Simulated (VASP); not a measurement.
A run of VASP 6.6.1:

The input INCAR:

```
  ALGO = Normal
  EDIFF = 1E-6
  ENCUT = 600
  GGA = PE
  GGA_COMPAT = False
  ISIF = 2
  ISMEAR = 0
  LASPH = True
  LCHARG = True
  LELF = True
  LREAL = False
  LVHAR = True
  LWAVE = False
  NBANDS = 16
  NELM = 120
  PREC = Accurate
  SIGMA = 0.1
```

Contents of KPOINTS:

```
k-points
0
Gamma
  6 6 4
```

File POSCAR:

```
MgO
1.0
    3.8164736400      0.0000000000      0.0000000000
   -1.9082368200      3.3051631300      0.0000000000
    0.0000000000      0.0000000000      4.3952681500
Mg O
2 2
Direct
    0.0000000000      0.0000000000      0.5000000000
    0.0000000000      0.0000000000      0.0000000000
    0.3333333300      0.6666666700      0.0000000000
    0.6666666700      0.3333333300      0.0000000000
```

Potentials or basis: VASP PAW PBE potentials, release 64 (Mg, O).

The run is started by

```bash
$ cat potpaw_PBE.64/Mg/POTCAR potpaw_PBE.64/O/POTCAR > POTCAR
$ mpirun -np 1 vasp_std > vasp.out
```

Hardware: 1 thread of AMD EPYC 7R13 Processor (Zen 3), on a shared host.

**Question.** How long does it take, and how much memory?

**Answer.** Run time: 18 s on 1 thread of AMD EPYC 7R13 Processor (Zen 3), on a shared host, peak memory 0.15 GiB. Counts: scf iterations 14, k points 21.
